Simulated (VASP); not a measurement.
A run of VASP 6.6.1 is set up as follows.

File INCAR:

```
SYSTEM = Ho4S
  ALGO = Normal
  EDIFF = 1E-6
  ENCUT = 500
  GGA = PE
  GGA_COMPAT = .False.
  ISIF = 2
  ISMEAR = 0
  LASPH = .True.
  LCHARG = .True.
  LELF = .True.
  LMAXMIX = 6
  LREAL = .False.
  LVHAR = .True.
  LWAVE = .False.
  NBANDS = 29
  NELM = 200
  PREC = Accurate
  SIGMA = 0.2
```

File KPOINTS:

```
k-points
0
Gamma
  4 4 4
  0 0 0
```

POSCAR

```
Ho4S
1.0
   -3.2790434275      3.2790434275      3.2790434275
    3.2790434275     -3.2790434275      3.2790434275
    3.2790434275      3.2790434275     -3.2790434275
Ho S
4 1
Direct
    0.0000000000      0.4990537519      0.0000000000
    0.5009462481      0.5009462481      0.5009462481
    0.0000000000      0.0000000000      0.4990537519
    0.4990537519      0.0000000000      0.0000000000
    0.0000000000      0.0000000000      0.0000000000
```

Potentials or basis: VASP PAW PBE potentials, release 64 (Ho_3, S), 4f in core.

Run with:

```bash
$ cat potpaw_PBE.64/Ho_3/POTCAR potpaw_PBE.64/S/POTCAR > POTCAR
$ mpirun -np 1 vasp_std > vasp.out
```

Task: Estimate the pressure.

Result: 0.2 GPa.

Task: Estimate the largest force.

Result: 0.021 eV/Å.

Forces in eV/Å, atoms in the order of the input:
```
Ho   0.012 -0.012  0.012
Ho  -0.012 -0.012 -0.012
Ho   0.012  0.012 -0.012
Ho  -0.012  0.012  0.012
S    0.000  0.000  0.000
```

Caveat: spin-orbit coupling is left out, which moves the levels of the heavy elements; the 4f electrons are frozen in the core, so they carry no moment and show no levels; the run has no spin polarisation. Spin polarisation is off, so any magnetic state and its effect on volume and gap are missing.

The PBE single point behind this (5 atoms in its input) needed 61 s (wall time) on one MPI rank of Intel Xeon Platinum 8175M (Skylake/Cascade Lake). The host was shared, so the time is rough.
